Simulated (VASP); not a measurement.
# Hf2ZrC3 (P4/mmm) in VASP: a series of runs, part 2 of 2

VASP 6.6.1.

### 3 Single point, PBE

This run uses another cell than the first one, of 16.80 Å³/atom.

Contents of INCAR:

```
SYSTEM = Hf2ZrC3
PREC = Accurate ; ENCUT = 600
EDIFF = 1E-6 ; ISMEAR = 0
SIGMA = 0.2 ; LREAL = .FALSE.
LASPH = .TRUE. ; NELM = 120
ALGO = Normal ; ISIF = 2
LWAVE = .FALSE. ; LCHARG = .FALSE.
GGA = PE ; NBANDS = 31
GGA_COMPAT = .FALSE.
```

Contents of KPOINTS:

```
Automatic mesh
0
G
  5 5 2
  0 0 0
```

Contents of POSCAR:

```
Hf2ZrC3
1.0
    3.9187094212      0.0000000000      0.0000000000
    0.0000000000      3.9187094212      0.0000000000
    0.0000000000      0.0000000000      6.5659992768
Zr Hf C
1 2 3
Direct
    0.5000000000      0.5000000000      0.0000000000
    0.0000000000      0.5000000000      0.5000000000
    0.5000000000      0.0000000000      0.5000000000
    0.0000000000      0.0000000000      0.0000000000
    0.5000000000      0.5000000000      0.6765402634
    0.5000000000      0.5000000000      0.3234597366
```

Potentials or basis: VASP PAW PBE potentials, release 64 (Zr_sv, Hf_pv, C).

Launch:

```bash
$ cat potpaw_PBE.64/Zr_sv/POTCAR potpaw_PBE.64/Hf_pv/POTCAR potpaw_PBE.64/C/POTCAR > POTCAR
$ mpirun -np 1 vasp_std > vasp.out
```

OUTCAR:

```text
SYSTEM = Hf2ZrC3
   PREC = Accurate
   ENCUT = 600
   EDIFF = 1E-6
   ISMEAR = 0
   LREAL = .FALSE.
   LASPH = .TRUE.
   NELM = 120
   ISIF = 2
   GGA = PE

 ion  position               nearest neighbor table
   1  0.500  0.500  0.000-   5 2.12   6 2.12   4 2.77   4 2.77   4 2.77   4 2.77   3 3.82   3 3.82
                             3 3.82   3 3.82   2 3.82   2 3.82   2 3.82   2 3.82
   2  0.000  0.500  0.500-   5 2.28   6 2.28   5 2.28   6 2.28   3 2.77   3 2.77   3 2.77   3 2.77
                             1 3.82   1 3.82   1 3.82   1 3.82
   3  0.500  0.000  0.500-   5 2.28   6 2.28   5 2.28   6 2.28   2 2.77   2 2.77   2 2.77   2 2.77
                             1 3.82   1 3.82   1 3.82   1 3.82
   4  0.000  0.000  0.000-   1 2.77   1 2.77   1 2.77   1 2.77
   5  0.500  0.500  0.677-   1 2.12   2 2.28   3 2.28   3 2.28   2 2.28
   6  0.500  0.500  0.323-   1 2.12   2 2.28   3 2.28   3 2.28   2 2.28

  LATTYP: Found a simple tetragonal cell.
 ALAT       =     3.9187094212
 C/A-ratio  =     1.6755514561

  Lattice vectors:

 A1 = (   3.9187094212,   0.0000000000,   0.0000000000)
 A2 = (   0.0000000000,   3.9187094212,   0.0000000000)
 A3 = (   0.0000000000,   0.0000000000,   6.5659992768)

Analysis of symmetry for initial positions (statically):
=====================================================================
 Subroutine PRICEL returns:
 Original cell was already a primitive cell.

 Routine SETGRP: Setting up the symmetry group for a
 simple tetragonal supercell.

 Subroutine GETGRP returns: Found 16 space group operations
 (whereof 16 operations were pure point group operations)
 out of a pool of 16 trial point group operations.

The static configuration has the point symmetry D_4h.

Analysis of symmetry for dynamics (positions and initial velocities):
=====================================================================
 Subroutine PRICEL returns:
 Original cell was already a primitive cell.

[... 124 lines left out ...]
  Fermi-wavevector in a.u.,A,eV,Ry     =   1.241738  2.346545 20.979013  1.541914
  Thomas-Fermi vector in A             =   2.376123
   LORBIT       =      0    0 simple, 1 ext, 2 COOP (PROOUT), +10 PAW based schemes
   GGA     = PE    functional components
   LHFCALC =     F    Hartree Fock is set to
   AEXX    =    0.0000 exact exchange contribution
   IVDW    =     0    specifies the selected vdW correction
   LEPSILON=     F    determine dielectric tensor
   LRPA    =     F    only Hartree local field effects (RPA)
 non-spin polarized calculation
 Gauss-broadening in eV      SIGMA  =   0.20
  energy-cutoff  :      600.00
  volume of cell :      100.83
 maximum number of plane-waves:      3402
 NGX is ok and might be reduce to    32

 number of electron      44.0000007 magnetization

 Free energy of the ion-electron system (eV)
  ---------------------------------------------------
  ext. energy  EPLUGINS =         0.00000000
  ---------------------------------------------------
  free energy    TOTEN  =       -50.72341083 eV

  energy without entropy =      -50.65215363  energy(sigma->0) =      -50.68778223

 E-fermi :   4.7221     XC(G=0): -10.6531

 val. band max:        4.7033605960   @ k =   0.2000   0.2000   0.0000
 cond. band min:       4.7666896153   @ k =   0.4000   0.4000   0.5000
 fundamental gap:      0.0633290192
 Fermi energy:         4.7220994778

 k-point     1 :       0.0000    0.0000    0.0000
  band No.  band energies     occupation
      1     -44.2636      2.00000
      2     -26.1328      2.00000
      3     -26.1328      2.00000
      4     -25.7970      2.00000
      5     -25.4119      2.00000
      6     -24.8965      2.00000
[... 397 lines left out ...]
     30       8.4051      0.00000
     31       8.6158      0.00000

------------------------ aborting loop because EDIFF is reached ----------------------------------------

  FORCE on cell =-STRESS in cart. coord.  units (eV):
  Direction    XX          YY          ZZ          XY          YZ          ZX
  --------------------------------------------------------------------------------------
  -------------------------------------------------------------------------------------
  Total        0.1090877      0.1090877     -0.2045228      0.0000000      0.0000000      0.0000000
  in kB        1.7334027      1.7334027     -3.2498655      0.0000000      0.0000000      0.0000000
  external PRESSURE =       0.0723133 kB  Pullay stress =       0.0000000 kB

 VOLUME and BASIS-vectors are now :
 -----------------------------------------------------------------------------
  energy-cutoff  :      600.00
  volume of cell :      100.83
      direct lattice vectors                 reciprocal lattice vectors
     3.918709421  0.000000000  0.000000000     0.255186056  0.000000000  0.000000000
     0.000000000  3.918709421  0.000000000     0.000000000  0.255186056  0.000000000
     0.000000000  0.000000000  6.565999277     0.000000000  0.000000000  0.152299743

 POSITION                                       TOTAL-FORCE (eV/Angst)
 -----------------------------------------------------------------------------------
      1.95935      1.95935      0.00000         0.000000      0.000000     -0.000000
      0.00000      1.95935      3.28300         0.000000      0.000000     -0.000000
      1.95935      0.00000      3.28300         0.000000      0.000000     -0.000000
      0.00000      0.00000      0.00000         0.000000      0.000000     -0.000000
      1.95935      1.95935      4.44216         0.000000      0.000000     -0.047103
      1.95935      1.95935      2.12384         0.000000     -0.000000      0.047103
 -----------------------------------------------------------------------------------
    total drift:                                0.000000     -0.000000     -0.000000

  FREE ENERGIE OF THE ION-ELECTRON SYSTEM (eV)
  ---------------------------------------------------
  free  energy   TOTEN  =       -50.7234108251 eV

  energy  without entropy=      -50.6521536263  energy(sigma->0) =      -50.68778223
```

OSZICAR:

```text
N       E                     dE             d eps       ncg     rms          rms(c)
DAV:   1     0.266223960491E+03    0.26622E+03   -0.24940E+04   744   0.151E+03
DAV:   2    -0.368534509654E+02   -0.30308E+03   -0.28968E+03   887   0.369E+02
DAV:   3    -0.593760215146E+02   -0.22523E+02   -0.21934E+02  1177   0.727E+01
DAV:   4    -0.606619538637E+02   -0.12859E+01   -0.12842E+01  1120   0.144E+01
DAV:   5    -0.607382845143E+02   -0.76331E-01   -0.76326E-01  1058   0.218E+00    0.751E+01
DAV:   6    -0.521822278249E+02    0.85561E+01   -0.11153E+02   911   0.292E+01    0.547E+01
DAV:   7    -0.510084935717E+02    0.11737E+01   -0.13051E+01  1021   0.125E+01    0.301E+01
DAV:   8    -0.507885567025E+02    0.21994E+00   -0.14642E+00   898   0.555E+00    0.248E+00
DAV:   9    -0.507274055642E+02    0.61151E-01   -0.43717E-01   874   0.243E+00    0.181E+00
DAV:  10    -0.507270484280E+02    0.35714E-03   -0.78314E-02  1004   0.961E-01    0.142E+00
DAV:  11    -0.507260793114E+02    0.96912E-03   -0.36754E-02  1024   0.723E-01    0.471E-01
DAV:  12    -0.507234246604E+02    0.26547E-02   -0.10806E-02   935   0.382E-01    0.262E-01
DAV:  13    -0.507234256132E+02   -0.95278E-06   -0.80350E-04   991   0.143E-01    0.212E-01
DAV:  14    -0.507234110602E+02    0.14553E-04   -0.65280E-05   949   0.411E-02    0.698E-02
DAV:  15    -0.507234106939E+02    0.36630E-06   -0.18470E-05  1043   0.180E-02    0.729E-03
DAV:  16    -0.507234108251E+02   -0.13118E-06   -0.80747E-07   547   0.482E-03
   1 F= -.50723411E+02 E0= -.50687782E+02  d E =-.712572E-01
```

Run time: 51 s. Hardware: 1 thread of Intel Xeon 8481C, shared host; peak memory 0.24 GiB.

What came out:

- Free energy: -50.7234 eV
- Pressure: 0.0 GPa
- Largest force: 0.047 eV/Å
- Band gap on the k mesh: zero (bands 22 and 23 overlap by 1.33 eV)

Forces in eV/Å, atoms in the order of the input:
```
Zr   0.000  0.000  0.000
Hf   0.000  0.000  0.000
Hf   0.000  0.000  0.000
C    0.000  0.000  0.000
C    0.000  0.000 -0.047
C    0.000  0.000  0.047
```

Levels at points of the mesh, in eV from the Fermi level:
```tsv
k point	band 20	band 21	band 22	band 23	band 24	band 25
(0.00, 0.00, 0.00)	-0.94	-0.58	0.07	0.61	0.61	1.58
(0.00, 0.00, 0.50)	-1.53	-0.17	0.31	0.36	0.41	0.41
```

Caveat: the k points lie up to 0.48 Å⁻¹ apart, too coarse for converged energies and pressures of a metal; spin-orbit coupling is left out, which moves the levels of the heavy elements.

### 4 Single point, PBE

This run uses another cell than the first one, of 17.51 Å³/atom.

Contents of INCAR:

```
SYSTEM = Hf2ZrC3
PREC = Accurate
ENCUT = 600
EDIFF = 1E-6
ISMEAR = 0
SIGMA = 0.2
LREAL = .False.
LASPH = .True.
NELM = 120
ALGO = Normal
ISIF = 2
LWAVE = .False.
LCHARG = .False.
GGA = PE
NBANDS = 31
GGA_COMPAT = .False.
```

Contents of KPOINTS:

```
Automatic mesh
0
Gamma
  4 4 3
  0 0 0
```

Contents of POSCAR:

```
Hf2ZrC3
1.0
    4.3866778785      0.0000000000      0.0000000000
    0.0000000000      4.3866778785      0.0000000000
    0.0000000000      0.0000000000      5.4593387756
Zr Hf C
1 2 3
Direct
    0.0000000000      0.0000000000      0.5000000000
    0.5000000000      0.5000000000      0.0000000000
    0.5000000000      0.5000000000      0.5000000000
    0.0000000000      0.5000000000      0.5000000000
    0.5000000000      0.0000000000      0.5000000000
    0.0000000000      0.0000000000      0.0000000000
```

Launch:

```bash
$ cat potpaw_PBE.64/Zr_sv/POTCAR potpaw_PBE.64/Hf_pv/POTCAR potpaw_PBE.64/C/POTCAR > POTCAR
$ mpirun -np 1 vasp_std > vasp.out
```

It took 53 s on 1 thread of Intel Xeon 8481C, shared host; peak memory 0.26 GiB.

The run converged. Its results:

* Free energy: -49.2079 eV
* Pressure: 0.1 GPa
* Band gap on the k mesh: zero (bands 22 and 23 overlap by 0.86 eV)

Stress tensor (GPa, compression positive):
```
 0.21  0.00  0.00
 0.00  0.21  0.00
 0.00  0.00 -0.23
```

Levels at points of the mesh, in eV from the Fermi level:
```tsv
k point	band 18	band 19	band 20	band 21	band 22	band 23	band 24	band 25	band 26	band 27
(0.00, 0.00, 0.00)	-0.51	-0.51	-0.27	0.42	0.71	0.71	0.72	1.20	1.26	1.61
(0.50, 0.00, 0.00)	-1.82	-1.36	-1.30	-0.97	-0.06	0.07	0.64	2.25	2.36	2.88
(0.50, 0.50, 0.00)	-2.46	-2.24	-1.89	-0.80	-0.80	-0.10	2.17	2.33	2.33	2.39
```

Caveat: the k points lie up to 0.38 Å⁻¹ apart, too coarse for converged energies and pressures of a metal; spin-orbit coupling is left out, which moves the levels of the heavy elements.

### 5 Overview

```csv
cell,k mesh,gap on the mesh (eV),pressure (GPa),largest force (eV/Å)
"a = 4.148, b = 4.148, c = 5.416 Å, 6 atoms, atomic positions A",5 × 5 × 2,none,-0.6,0.13
"a = 3.919, b = 3.919, c = 6.566 Å, 6 atoms, atomic positions B",5 × 5 × 2,none,0.0,0.05
"a = 4.387, b = 4.387, c = 5.459 Å, 6 atoms, atomic positions C",4 × 4 × 3,none,0.1,-
```

Alike in all rows: task single point; level PBE; potentials or basis VASP PAW PBE potentials, release 64 (Zr_sv, Hf_pv, C); no spin polarisation; cutoff (eV) 600; smearing gaussian 0.2 eV.

Caveats: all runs use coarse meshes; spin-orbit coupling is left out, which moves the levels of the heavy elements.

Absolute energies hang on the potentials; compare differences alone.

The gap in the log of VASP goes by the Fermi energy; the results here count the filled bands.